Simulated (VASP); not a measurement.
# Pb2Br2Cl (I4/mmm) in VASP: single point with r2SCAN

Aim: the single point of Pb2Br2Cl with r2SCAN.

All numbers are computed with VASP 6.6.1; they aren't measurements. Logs are shortened: lines on timing, memory, paths and dates and some standing lists are left out, and cuts for length are marked.

### 1 The cell of the first run

Symmetry: I4/mmm, No. 139, tetragonal system. Conventional cell: a = 4.410 Å, b = 4.410 Å, c = 14.662 Å, α = 90.00°, β = 90.00°, γ = 90.00°. Within 3.5 Å of Pb (site symmetry 4mm) lie 4 Br at 2.65 Å. Br (site symmetry -4m2) has 4 Pb at 2.65 Å and 4 Br at 3.12 Å within 3.5 Å. Within 5.2 Å of Cl (site symmetry 4/mmm) lie 10 Pb at 3.82 to 5.13 Å and 8 Br at 4.28 Å and 4 Cl at 4.41 Å.

### 2 Single point, r2SCAN

POSCAR

```
Pb2Br2Cl
1.0
    0.0000000000      4.4097650000      0.0000000000
    4.4097650000      0.0000000000      0.0000000000
    2.2048830000      2.2048830000     -7.3308120000
Pb Br Cl
2 2 1
Direct
    0.1500000000      0.1500000000      0.7000000000
    0.8500000000      0.8500000000      0.3000000000
    0.7500000000      0.2500000000      0.5000000000
    0.2500000000      0.7500000000      0.5000000000
    0.5000000000      0.5000000000      0.0000000000
```

INCAR.step1

```
SYSTEM = Pb2Br2Cl
PREC     = Accurate       ! precision mode
ENCUT    = 520            ! plane-wave cutoff, eV
ISMEAR   = -1             ! smearing method
SIGMA    = 0.1            ! smearing width, eV
LREAL    = .False.        ! projectors in reciprocal space
LASPH    = .True.         ! aspherical terms in the spheres
NELM     = 80             ! most SCF steps
NBANDS   = 32             ! bands
GGA      = PE             ! functional
ALGO     = Normal         ! electronic algorithm
EDIFF    = 1E-4           ! SCF threshold, eV
LWAVE    = .True.         ! write WAVECAR
LCHARG   = .False.        ! write CHGCAR
```

INCAR.step2

```
SYSTEM = Pb2Br2Cl
PREC     = Accurate       ! precision mode
ENCUT    = 520            ! plane-wave cutoff, eV
EDIFF    = 1E-6           ! SCF threshold, eV
ISMEAR   = -1             ! smearing method
SIGMA    = 0.1            ! smearing width, eV
LREAL    = .False.        ! projectors in reciprocal space
LASPH    = .True.         ! aspherical terms in the spheres
NELM     = 80             ! most SCF steps
ALGO     = Normal         ! electronic algorithm
ISIF     = 2              ! what is computed and relaxed
LWAVE    = .False.        ! write WAVECAR
LCHARG   = .False.        ! write CHGCAR
METAGGA  = R2SCAN         ! meta-GGA
LMIXTAU  = .True.       
NBANDS   = 32             ! bands
ISTART   = 1
```

KPOINTS

```
regular mesh
0
Gamma
  8 8 8
  0 0 0
```

Potentials or basis: VASP PAW PBE potentials, release 64 (Pb_d, Br, Cl).

Launch:

```sh
$ cat potpaw_PBE.64/Pb_d/POTCAR potpaw_PBE.64/Br/POTCAR potpaw_PBE.64/Cl/POTCAR > POTCAR
$ cp INCAR.step1 INCAR
$ mpirun -np 1 vasp_std > vasp.out
$ cp INCAR.step2 INCAR
$ mpirun -np 1 vasp_std > vasp.out
```

OUTCAR:

```text
SYSTEM = Pb2Br2Cl
   PREC = Accurate
   ENCUT = 520
   EDIFF = 1E-6
   ISMEAR = -1
   LREAL = .False.
   LASPH = .True.
   NELM = 80
   ISIF = 2
   METAGGA = R2SCAN
   ISTART = 1

 ion  position               nearest neighbor table
   1  0.150  0.150  0.700-   3 2.65   4 2.65   3 2.65   4 2.65
   2  0.850  0.850  0.300-   3 2.65   4 2.65   3 2.65   4 2.65
   3  0.750  0.250  0.500-   2 2.65   1 2.65   2 2.65   1 2.65
   4  0.250  0.750  0.500-   2 2.65   1 2.65   2 2.65   1 2.65
   5  0.500  0.500  0.000-

  LATTYP: Found a body centered tetragonal cell.
 ALAT       =     4.4097650000
 C/A-ratio  =     3.3248084649

  Lattice vectors:

 A1 = (  -2.2048830000,   2.2048820000,   7.3308120000)
 A2 = (   2.2048820000,  -2.2048830000,   7.3308120000)
 A3 = (   2.2048830000,   2.2048830000,  -7.3308120000)

Analysis of symmetry for initial positions (statically):
=====================================================================
 Subroutine PRICEL returns:
 Original cell was already a primitive cell.

 Routine SETGRP: Setting up the symmetry group for a
 body centered tetragonal supercell.

 Subroutine GETGRP returns: Found 16 space group operations
 (whereof 16 operations were pure point group operations)
 out of a pool of 16 trial point group operations.

The static configuration has the point symmetry D_4h.

Analysis of symmetry for dynamics (positions and initial velocities):
=====================================================================
 Subroutine PRICEL returns:
 Original cell was already a primitive cell.

 Routine SETGRP: Setting up the symmetry group for a
 body centered tetragonal supercell.

 Subroutine GETGRP returns: Found 16 space group operations
 (whereof 16 operations were pure point group operations)
 out of a pool of 16 trial point group operations.

The dynamic configuration has the point symmetry D_4h.

 Subroutine INISYM returns: Found 16 space group operations
 (whereof 16 operations are pure point group operations),
 and found     1 'primitive' translations

----------------------------------------------------------------------------------------

                                     Primitive cell

  volume of cell :     142.5552

  direct lattice vectors                    reciprocal lattice vectors
     0.000000000  4.409765000  0.000000000     0.000000000  0.226769454  0.068205284
     4.409765000  0.000000000  0.000000000     0.226769454  0.000000000  0.068205284
     2.204883000  2.204883000 -7.330812000     0.000000000  0.000000000 -0.136410537

  length of vectors
     4.409765000  4.409765000  7.966418434     0.236804446  0.236804446  0.136410537

  position of ions in fractional coordinates (direct lattice)
     0.150000000  0.150000000  0.700000000
     0.850000000  0.850000000  0.300000000
     0.750000000  0.250000000  0.500000000
     0.250000000  0.750000000  0.500000000
     0.500000000  0.500000000  0.000000000

  ion indices of the primitive-cell ions
   primitive index   ion index
                 1           1
                 2           2
                 3           3
                 4           4
                 5           5

----------------------------------------------------------------------------------------

 KPOINTS: regular mesh

Automatic generation of k-mesh.
 Grid dimensions read from file:
 generate k-points for:    8    8    8

 Generating k-lattice:

  Cartesian coordinates                     Fractional coordinates (reciprocal lattice)
     0.000000000  0.028346182  0.008525660     0.125000000  0.000000000  0.000000000
     0.028346182  0.000000000  0.008525660     0.000000000  0.125000000  0.000000000
     0.000000000  0.000000000 -0.017051317     0.000000000  0.000000000  0.125000000

  Length of vectors
     0.029600556  0.029600556  0.017051317

  Shift w.r.t. Gamma in fractional coordinates (k-lattice)
     0.000000000  0.000000000  0.000000000

 Subroutine IBZKPT returns following result:
 ===========================================

 Found     59 irreducible k-points:

 Following reciprocal coordinates:
            Coordinates               Weight
  0.000000  0.000000  0.000000      1.000000
  0.125000  0.000000  0.000000      8.000000
  0.250000  0.000000  0.000000      8.000000
  0.375000  0.000000  0.000000      8.000000
  0.500000  0.000000  0.000000      4.000000
  0.125000  0.125000  0.000000      8.000000
[... 16 lines left out ...]
  0.250000  0.000000  0.125000      4.000000
  0.375000  0.000000  0.125000      8.000000
 [... further k-points ...]
   k-points           NKPTS =     59   k-points in BZ     NKDIM =     59   number of bands    NBANDS=     32
   number of dos      NEDOS =    301   number of ions     NIONS =      5
   total plane-waves  NPLWV =  77760
   dimension x,y,z NGX =    36 NGY =   36 NGZ =   60
   dimension x,y,z NGXF=    72 NGYF=   72 NGZF=  120
   ions per type =               2   2   1
   NGX,Y,Z   is equivalent  to a cutoff of  13.57, 13.57, 12.52 a.u.
   NGXF,Y,Z  is equivalent  to a cutoff of  27.14, 27.14, 25.04 a.u.
 SYSTEM =  Pb2Br2Cl
   PREC   = accura    normal or accurate (medium, high low for compatibility)
   ISTART =      1    job   : 0-new  1-cont  2-samecut
   ICHARG =      0    charge: 1-file 2-atom 10-const
   ISPIN  =      1    spin polarized calculation?
   LNONCOLLINEAR =      F non collinear calculations
   LSORBIT =      F    spin-orbit coupling
   LASPH  =      T    aspherical Exc in radial PAW
   ENCUT  =  520.0 eV  38.22 Ry    6.18 a.u.   8.20  8.20 14.81*2*pi/ulx,y,z
   NELM   =     80;   NELMIN=  2; NELMDL=  0     # of ELM steps
   EDIFF  = 0.1E-05   stopping-criterion for ELM
   LREAL  =      F    real-space projection
   EDIFFG = 0.1E-04   stopping-criterion for IOM
   NSW    =      0    number of steps for IOM
   IBRION =     -1    ionic relax: 0-MD 1-quasi-New 2-CG
   NFREE  =      0    steps in history (QN), initial steepest desc. (CG)
   ISIF   =      2    stress and relaxation
   ISYM   =      2    0-nonsym 1-usesym 2-fastsym
   POTIM  = 0.5000    time-step for ionic-motion
   TEBEG  =    0.0;   TEEND  =   0.0 temperature during run
   PSTRESS=    0.0 pullay stress
   NELECT =      49.0000    total number of electrons
   NUPDOWN=      -1.0000    fix difference up-down
   EMIN   =  10.00;   EMAX   =-10.00  energy-range for DOS
   EFERMI =   0.00;   METHOD = LEGACY
   ISMEAR =    -1;   SIGMA  =   0.10  broadening in eV -4-tet -1-fermi 0-gaus
   EFERMI_NEDOS =   21; number of points for ismear=-14 and -15
   IALGO  =     38    algorithm
   IMIX   =      4    mixing-type and parameters
     AMIX     =   0.40;   BMIX     =  1.00
     AMIX_MAG =   1.60;   BMIX_MAG =  1.00
  volume/ion in A,a.u.               =      28.51       192.40
  Fermi-wavevector in a.u.,A,eV,Ry     =   1.146778  2.167095 17.893006  1.315099
  Thomas-Fermi vector in A             =   2.283460
   LORBIT       =      0    0 simple, 1 ext, 2 COOP (PROOUT), +10 PAW based schemes
   METAGGA = R2SCAN    functional components
   LHFCALC =     F    Hartree Fock is set to
   AEXX    =    0.0000 exact exchange contribution
   IVDW    =     0    specifies the selected vdW correction
   LEPSILON=     F    determine dielectric tensor
   LRPA    =     F    only Hartree local field effects (RPA)
 non-spin polarized calculation
  energy-cutoff  :      520.00
  volume of cell :      142.56
 maximum number of plane-waves:      3868
 NGX is ok and might be reduce to    36

 number of electron      48.9999994 magnetization

 Free energy of the ion-electron system (eV)
  ---------------------------------------------------
  ext. energy  EPLUGINS =         0.00000000
  ---------------------------------------------------
  free energy    TOTEN  =      -144.75084650 eV

  energy without entropy =     -144.68778623  energy(sigma->0) =     -144.71931636

 E-fermi :   6.0283     XC(G=0):  -9.5335

 val. band max:        6.0265901450   @ k =   0.0000   0.0000   0.1250
 cond. band min:       6.0650226937   @ k =   0.3750   0.2500   0.1250
 fundamental gap:      0.0384325487
 Fermi energy:         6.0283379534

 k-point     1 :       0.0000    0.0000    0.0000
  band No.  band energies     occupation
      1     -15.1954      2.00000
      2     -14.4888      2.00000
      3     -13.7123      2.00000
      4     -13.6399      2.00000
      5     -13.6399      2.00000
      6     -13.5453      2.00000
[... 24 lines left out ...]
     31      10.1570      0.00000
     32      10.5256      0.00000

 k-point     2 :       0.1250    0.0000    0.0000
  band No.  band energies     occupation
      1     -15.1566      2.00000
      2     -14.5093      2.00000
      3     -13.7058      2.00000
      4     -13.6400      2.00000
      5     -13.6377      2.00000
      6     -13.5582      2.00000
[... 24 lines left out ...]
     31      10.5589      0.00000
     32      10.9079      0.00000

 k-point     3 :       0.2500    0.0000    0.0000
  band No.  band energies     occupation
      1     -15.0537      2.00000
      2     -14.5690      2.00000
      3     -13.6871      2.00000
      4     -13.6402      2.00000
      5     -13.6315      2.00000
      6     -13.5749      2.00000
[... 24 lines left out ...]
     31      11.3082      0.00000
     32      11.6311      0.00000

 k-point     4 :       0.3750    0.0000    0.0000
  band No.  band energies     occupation
      1     -14.9189      2.00000
      2     -14.6629      2.00000
      3     -13.6648      2.00000
      4     -13.6419      2.00000
      5     -13.6215      2.00000
      6     -13.5922      2.00000
[... 654 lines left out ...]
     31      10.1573      0.00000
     32      10.6355      0.00000

 k-point    23 :       0.2500    0.0000    0.1250
  band No.  band energies     occupation
      1     -15.0538      2.00000
      2     -14.5690      2.00000
      3     -13.6871      2.00000
      4     -13.6398      2.00000
      5     -13.6311      2.00000
      6     -13.5751      2.00000
[... 24 lines left out ...]
     31      11.5845      0.00000
     32      11.6328      0.00000

 k-point    24 :       0.3750    0.0000    0.1250
  band No.  band energies     occupation
      1     -14.9191      2.00000
      2     -14.6628      2.00000
      3     -13.6650      2.00000
      4     -13.6413      2.00000
      5     -13.6209      2.00000
      6     -13.5927      2.00000
[... 24 lines left out ...]
     31      11.1728      0.00000
     32      11.3937      0.00000

 [... further k-points ...]

------------------------ aborting loop because EDIFF is reached ----------------------------------------

  FORCE on cell =-STRESS in cart. coord.  units (eV):
  Direction    XX          YY          ZZ          XY          YZ          ZX
  --------------------------------------------------------------------------------------
  -------------------------------------------------------------------------------------
  Total       19.9937698     19.9937698     10.7190942      0.0000000     -0.0000007     -0.0000007
  in kB      224.7099465    224.7099465    120.4718820      0.0000000     -0.0000082     -0.0000082
  external PRESSURE =     189.9639250 kB  Pullay stress =       0.0000000 kB

 VOLUME and BASIS-vectors are now :
 -----------------------------------------------------------------------------
  energy-cutoff  :      520.00
  volume of cell :      142.56
      direct lattice vectors                 reciprocal lattice vectors
     0.000000000  4.409765000  0.000000000     0.000000000  0.226769454  0.068205284
     4.409765000  0.000000000  0.000000000     0.226769454  0.000000000  0.068205284
     2.204883000  2.204883000 -7.330812000     0.000000000  0.000000000 -0.136410537

 POSITION                                       TOTAL-FORCE (eV/Angst)
 -----------------------------------------------------------------------------------
      2.20488      2.20488     -5.13157         0.000000      0.000000     -5.252263
      4.40977      4.40977     -2.19924        -0.000000     -0.000000      5.252263
      2.20488      4.40977     -3.66541        -0.000000     -0.000000      0.000000
      4.40977      2.20488     -3.66541         0.000000      0.000000     -0.000000
      2.20488      2.20488      0.00000        -0.000000     -0.000000      0.000000
 -----------------------------------------------------------------------------------
    total drift:                                0.000000      0.000000      0.000000

  FREE ENERGIE OF THE ION-ELECTRON SYSTEM (eV)
  ---------------------------------------------------
  free  energy   TOTEN  =      -144.7508464958 eV

  energy  without entropy=     -144.6877862261  energy(sigma->0) =     -144.71931636
```

Run time: 16 min. Hardware: 1 thread of Intel Xeon 8481C, shared host; peak memory 0.46 GiB.

What came out:

| Item | Value |
| --- | --- |
| Free energy | -144.7508 eV |
| Pressure | 19.0 GPa |
| Largest force | 5.252 eV/Å |
| Band gap on the k mesh | zero (an odd number of electrons rules out a gap without spin polarisation) |

Forces on the atoms (eV/Å):
```
Pb   0.000  0.000 -5.252
Pb   0.000  0.000  5.252
Br   0.000  0.000  0.000
Br   0.000  0.000  0.000
Cl   0.000  0.000  0.000
```

Stress tensor (GPa, compression positive):
```
22.47  0.00  0.00
 0.00 22.47  0.00
 0.00  0.00 12.05
```

Levels at points of the mesh, in eV from the Fermi level:
```csv
k point,band 22,band 23,band 24,band 25,band 26,band 27
"(0.00, 0.00, 0.00)",-4.05,-3.52,-3.52,-0.59,-0.39,0.37
"(0.50, 0.00, 0.00)",-3.84,-3.45,-3.37,0.74,1.29,1.64
"(0.50, 0.50, 0.00)",-4.14,-3.92,-3.78,0.18,0.78,1.20
"(0.00, 0.00, 0.50)",-3.76,-3.46,-3.46,-2.00,0.14,0.14
```

Caveat: the stress differs along the axes, from 12 to 22 GPa; the PAW data sets were made with another functional, which shifts forces and pressure a little; spin-orbit coupling is left out, which moves the levels of the heavy elements; an odd number of electrons without spin polarisation forces a metal; a magnetic or distorted state may lie lower.

The gap in the log of VASP goes by the Fermi energy; the results here count the filled bands.